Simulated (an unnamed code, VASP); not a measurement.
**One calculation of PbF2, two programs**

File INCAR:

```
  ALGO = Normal
  DIPOL = 0.5 0.5 0.500
  EDIFF = 1E-7
  EDIFFG = -0.01
  ENCUT = 520
  GGA = PE
  GGA_COMPAT = False
  IBRION = 2
  IDIPOL = 3
  ISIF = 2
  ISMEAR = 0
  IVDW = 12
  LASPH = True
  LCHARG = False
  LDIPOL = True
  LREAL = False
  LWAVE = False
  NELM = 120
  NELMDL = -8
  NELMIN = 4
  NSW = 60
  PREC = Accurate
  SIGMA = 0.02
```

KPOINTS

```
k-points
0
Gamma
  9 9 1
```

POSCAR

```
PbF2
1.0
    3.8038610758      0.0000000000      0.0000000000
   -1.9019305379      3.2942403241      0.0000000000
    0.0000000000      0.0000000000     32.0000000000
Pb F
1 2
Direct
    0.0000000000      0.0000000000      0.5000000000
    0.3333333333      0.6666666667      0.5401285490
    0.3333333333      0.6666666667      0.4598714510
```

Input for the unnamed code:

```yaml
crystal:
  lattice:
    - [3.8038610758, 0.0, 0.0]
    - [-1.9019305379, 3.2942403241, 0.0]
    - [0.0, 0.0, 32.0]
  atoms:
    - { symbol: Pb, position: [0.0, 0.0, 0.5] }
    - { symbol: F, position: [0.3333333333, 0.6666666667, 0.540128549] }
    - { symbol: F, position: [0.3333333333, 0.6666666667, 0.459871451] }
  periodic: [true, true, false]
basis:
  ecutwfc: 420
kpoints:
  mp_grid: { grid: [9, 9, 1] }
  band_path:
    path:
      - [0, 0, 0]
      - [0.5, 0, 0]
      - [0.333333333333, 0.333333333333, 0]
      - [0, 0, 0]
    npoints: 8
hamiltonian:
  xc: pbe
  dispersion: d3bj
scf:
  occupations: { method: gaussian, width: 0.02 }
output:
  forces: true
  stress: true
  eigenvalues: true
relax:
  adjacent_minimum: "off"
  f_tol: 0.01
  max_steps: 40
```

Change from the starting cell: biaxial strain +0.020, atoms relaxed.

Alike in both runs: task relaxation of the atoms; functional PBE; dispersion D3(BJ); k mesh 9 × 9 × 1; occupations gaussian, width 0.02 eV; no spin polarisation.

|  | VASP | unnamed code |
| --- | --- | --- |
| version | VASP 6.6.1 | unnamed code |
| potentials or method | VASP PAW PBE potentials, release 64 (Pb_d, F), cutoff 520 eV | scalar-relativistic, plane waves, PAW |
| valence electrons in the cell | 28 | 28 |

```csv
,VASP,unnamed code,unnamed code less VASP
"gap on the k mesh at the Fermi level, each at its own relaxed structure (eV)",3.73,3.74,+0.003
```

The unnamed code's warnings: stress scf threshold loose.

Spin-orbit coupling is off throughout.
